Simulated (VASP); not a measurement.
# Sb2Se3 (Pnma) in VASP: a series of runs, part 2 of 2

VASP 6.6.1. Earlier steps stand in the parts before.

### Step 3. Electric field gradients, PBE (27.64 Å³/atom)

This run uses another cell than the first one, of 27.64 Å³/atom.

File INCAR:

```
PREC = Accurate
ENCUT = 520
EDIFF = 1E-8
ISMEAR = -1
SIGMA = 0.02
LREAL = Auto
LASPH = T
NELM = 100
ALGO = Normal
ISIF = 2
LWAVE = F
LCHARG = F
GGA = PE
LEFG = T
NBANDS = 72
```

File KPOINTS:

```
regular mesh
0
Gamma
  3 7 3
```

File POSCAR:

```
Sb2Se3
1.0
   11.8479492915      0.0000000000      0.0000000000
    0.0000000000      3.9882391753      0.0000000000
    0.0000000000      0.0000000000     11.6969558851
Sb Se
8 12
Direct
    0.0255713832      0.2500000000      0.3283515962
    0.9744286168      0.7500000000      0.6716484038
    0.4744286168      0.7500000000      0.8283515962
    0.5255713832      0.2500000000      0.1716484038
    0.1487816596      0.7500000000      0.0390513175
    0.8512183404      0.2500000000      0.9609486825
    0.3512183404      0.2500000000      0.5390513175
    0.6487816596      0.7500000000      0.4609486825
    0.0553799225      0.2500000000      0.8689416151
    0.9446200775      0.7500000000      0.1310583849
    0.4446200775      0.7500000000      0.3689416151
    0.5553799225      0.2500000000      0.6310583849
    0.1289032047      0.7500000000      0.4474976074
    0.8710967953      0.2500000000      0.5525023926
    0.3710967953      0.2500000000      0.9474976074
    0.6289032047      0.7500000000      0.0525023926
    0.2151607997      0.2500000000      0.1957504168
    0.7848392003      0.7500000000      0.8042495832
    0.2848392003      0.7500000000      0.6957504168
    0.7151607997      0.2500000000      0.3042495832
```

Potentials or basis: VASP PAW PBE potentials, release 64 (Sb, Se).

On the command line:

```bash
$ cat potpaw_PBE.64/Sb/POTCAR potpaw_PBE.64/Se/POTCAR > POTCAR
$ mpirun -np 1 vasp_std > vasp.out
```

OUTCAR:

```text
PREC = Accurate
   ENCUT = 520
   EDIFF = 1E-8
   ISMEAR = -1
   LREAL = Auto
   LASPH = T
   NELM = 100
   ISIF = 2
   GGA = PE

 ion  position               nearest neighbor table
   1  0.026  0.250  0.328-  13 2.72  13 2.72  17 2.73  10 3.20  10 3.20  14 3.20
   2  0.974  0.750  0.672-  14 2.72  14 2.72  18 2.73   9 3.20   9 3.20  13 3.20
   3  0.474  0.750  0.828-  15 2.72  15 2.72  19 2.73  12 3.20  12 3.20  16 3.20
   4  0.526  0.250  0.172-  16 2.72  16 2.72  20 2.73  11 3.20  11 3.20  15 3.20
   5  0.149  0.750  0.039-  10 2.65  17 2.82  17 2.82   9 3.03   9 3.03
   6  0.851  0.250  0.961-   9 2.65  18 2.82  18 2.82  10 3.03  10 3.03
   7  0.351  0.250  0.539-  12 2.65  19 2.82  19 2.82  11 3.03  11 3.03
   8  0.649  0.750  0.461-  11 2.65  20 2.82  20 2.82  12 3.03  12 3.03
   9  0.055  0.250  0.869-   6 2.65   5 3.03   5 3.03   2 3.20   2 3.20
  10  0.945  0.750  0.131-   5 2.65   6 3.03   6 3.03   1 3.20   1 3.20
  11  0.445  0.750  0.369-   8 2.65   7 3.03   7 3.03   4 3.20   4 3.20
  12  0.555  0.250  0.631-   7 2.65   8 3.03   8 3.03   3 3.20   3 3.20
  13  0.129  0.750  0.447-   1 2.72   1 2.72   2 3.20
  14  0.871  0.250  0.553-   2 2.72   2 2.72   1 3.20
  15  0.371  0.250  0.947-   3 2.72   3 2.72   4 3.20
  16  0.629  0.750  0.053-   4 2.72   4 2.72   3 3.20
  17  0.215  0.250  0.196-   1 2.73   5 2.82   5 2.82
  18  0.785  0.750  0.804-   2 2.73   6 2.82   6 2.82
  19  0.285  0.750  0.696-   3 2.73   7 2.82   7 2.82
  20  0.715  0.250  0.304-   4 2.73   8 2.82   8 2.82

  LATTYP: Found a simple orthorhombic cell.
 ALAT       =     3.9882391753
 B/A-ratio  =     2.9328621908
 C/A-ratio  =     2.9707218576

  Lattice vectors:

 A1 = (   0.0000000000,   3.9882391753,   0.0000000000)
 A2 = (   0.0000000000,   0.0000000000,  11.6969558851)
 A3 = (  11.8479492915,   0.0000000000,   0.0000000000)

Analysis of symmetry for initial positions (statically):
[... 1360 lines left out ...]
      direct lattice vectors                 reciprocal lattice vectors
    11.847949292  0.000000000  0.000000000     0.084402792  0.000000000  0.000000000
     0.000000000  3.988239175  0.000000000     0.000000000  0.250737219  0.000000000
     0.000000000  0.000000000 11.696955885     0.000000000  0.000000000  0.085492329

 POSITION                                       TOTAL-FORCE (eV/Angst)
 -----------------------------------------------------------------------------------
      0.30297      0.99706      3.84071         0.111772     -0.000000      0.011499
     11.54498      2.99118      7.85624        -0.111772     -0.000000     -0.011499
      5.62101      2.99118      9.68919        -0.111772      0.000000      0.011499
      6.22694      0.99706      2.00776         0.111772     -0.000000     -0.011499
      1.76276      2.99118      0.45678        -0.106217      0.000000      0.076552
     10.08519      0.99706     11.24017         0.106217      0.000000     -0.076552
[... 12 lines left out ...]
      3.37476      2.99118      8.13816         0.111124     -0.000000     -0.052812
      8.47319      0.99706      3.55879        -0.111124     -0.000000      0.052812
 -----------------------------------------------------------------------------------
    total drift:                                0.000000      0.000000     -0.000000

  FREE ENERGIE OF THE ION-ELECTRON SYSTEM (eV)
  ---------------------------------------------------
  free  energy   TOTEN  =       -80.2268074133 eV

  energy  without entropy=      -80.2268074133  energy(sigma->0) =      -80.22680741

 Electric field gradients (V/A^2)
---------------------------------------------------------------------
 ion       V_xx      V_yy      V_zz      V_xy      V_xz      V_yz
---------------------------------------------------------------------
   1     -91.474    20.595    70.880    -0.000   -25.950    -0.000
   2     -91.474    20.595    70.880     0.000   -25.950     0.000
   3     -91.474    20.595    70.880    -0.000    25.950     0.000
   4     -91.474    20.595    70.880     0.000    25.950     0.000
   5     -50.556    63.074   -12.519     0.000    96.364    -0.000
   6     -50.556    63.074   -12.519    -0.000    96.364    -0.000
[... 12 lines left out ...]
  19     -27.719   -17.114    44.834    -0.000    53.875     0.000
  20     -27.719   -17.114    44.834    -0.000    53.875    -0.000
---------------------------------------------------------------------

 Electric field gradients after diagonalization (V/A^2)
 (convention: |V_zz| > |V_xx| > |V_yy|)
----------------------------------------------------------------------
 ion       V_xx      V_yy      V_zz     asymmetry (V_yy - V_xx)/ V_zz
----------------------------------------------------------------------
   1      74.926    20.595   -95.521       0.569
   2      74.926    20.595   -95.521       0.569
   3      74.926    20.595   -95.521       0.569
   4      74.926    20.595   -95.521       0.569
   5      66.686    63.074  -129.760       0.028
   6      66.686    63.074  -129.760       0.028
[... 12 lines left out ...]
  19     -56.393   -17.114    73.507       0.534
  20     -56.393   -17.114    73.507       0.534
----------------------------------------------------------------------

           NMR quadrupolar parameters

 Cq : quadrupolar parameter    Cq=e*Q*V_zz/h
 eta: asymmetry parameters     (V_yy - V_xx)/ V_zz
 Q  : nuclear electric quadrupole moment in mb (millibarn)
----------------------------------------------------------------------
 ion       Cq(MHz)       eta       Q (mb)
----------------------------------------------------------------------
   1      -0.231       0.569       1.000
   2      -0.231       0.569       1.000
   3      -0.231       0.569       1.000
   4      -0.231       0.569       1.000
   5      -0.314       0.028       1.000
   6      -0.314       0.028       1.000
[... 12 lines left out ...]
  19       0.178       0.534       1.000
  20       0.178       0.534       1.000
----------------------------------------------------------------------
```

stdout:

```text
POSCAR found type information on POSCAR SbSe
 POSCAR found :  2 types and      20 ions
 scaLAPACK will be used
 LDA part: xc-table for (Slater+PW92), standard interpolation
 POSCAR, INCAR and KPOINTS ok, starting setup
 FFT: planning ... GRIDC
 FFT: planning ... GRID_SOFT
 FFT: planning ... GRID
 WAVECAR not read
 entering main loop
ion   1

ion   2

ion   3

ion   4

ion   5

ion   6

ion   7

ion   8

ion   9

ion  10

ion  11

ion  12

ion  13

ion  14

ion  15

ion  16

ion  17

ion  18

ion  19

ion  20
```

It took 27 min on 1 thread of Oxide Virtual Turin-like, shared host; peak memory 0.71 GiB.

What came out:

- Free energy: -80.2268 eV
- Pressure: 0.6 GPa
- Largest force: 0.131 eV/Å
- Band gap on the k mesh: 0.91 eV (least direct gap 0.99 eV)
- Largest electric field gradient by atom: Sb -95.5, -129.8 (each value once); Se +150.8, -257.0, +73.5 (each value once) V/Å²

Forces in eV/Å, atoms in the order of the input:
```
Sb   0.112  0.000  0.011
Sb  -0.112  0.000 -0.011
Sb  -0.112  0.000  0.011
Sb   0.112  0.000 -0.011
Sb  -0.106  0.000  0.077
Sb   0.106  0.000 -0.077
Sb   0.106  0.000  0.077
Sb  -0.106  0.000 -0.077
Se  -0.092  0.000  0.060
Se   0.092  0.000 -0.060
Se   0.092  0.000  0.060
Se  -0.092  0.000 -0.060
Se  -0.073  0.000 -0.050
Se   0.073  0.000  0.050
Se   0.073  0.000 -0.050
Se  -0.073  0.000  0.050
Se  -0.111  0.000 -0.053
Se   0.111  0.000  0.053
Se   0.111  0.000 -0.053
Se  -0.111  0.000  0.053
```

Levels at points of the mesh, in eV from the valence-band top:
| k point | band 53 | band 54 | band 55 | band 56 | band 57 | band 58 | band 59 | band 60 |
| --- | --- | --- | --- | --- | --- | --- | --- | --- |
| (0.00, 0.00, 0.00) | -0.33 | -0.18 | -0.13 | -0.08 | 1.03 | 1.18 | 1.32 | 1.47 |

Electric field gradients, principal values (V/Å²):
```
 atom    least    middle  greatest (by size)
 1 Sb   20.595    74.926             -95.521
 2 Sb   20.595    74.926             -95.521
 3 Sb   20.595    74.926             -95.521
 4 Sb   20.595    74.926             -95.521
 5 Sb   63.074    66.686            -129.760
 6 Sb   63.074    66.686            -129.760
 7 Sb   63.074    66.686            -129.760
 8 Sb   63.074    66.686            -129.760
 9 Se   -4.617  -146.226             150.844
10 Se   -4.617  -146.226             150.844
11 Se   -4.617  -146.226             150.844
12 Se   -4.617  -146.226             150.844
13 Se  112.593   144.438            -257.031
14 Se  112.593   144.438            -257.031
15 Se  112.593   144.438            -257.031
16 Se  112.593   144.438            -257.031
17 Se  -17.114   -56.393              73.507
18 Se  -17.114   -56.393              73.507
19 Se  -17.114   -56.393              73.507
20 Se  -17.114   -56.393              73.507
```

Caveat: without QUAD_EFG the Cq values of the log hold for a quadrupole moment of 1 mb, not for the nuclei; spin-orbit coupling is left out, which moves the levels of the heavy elements.
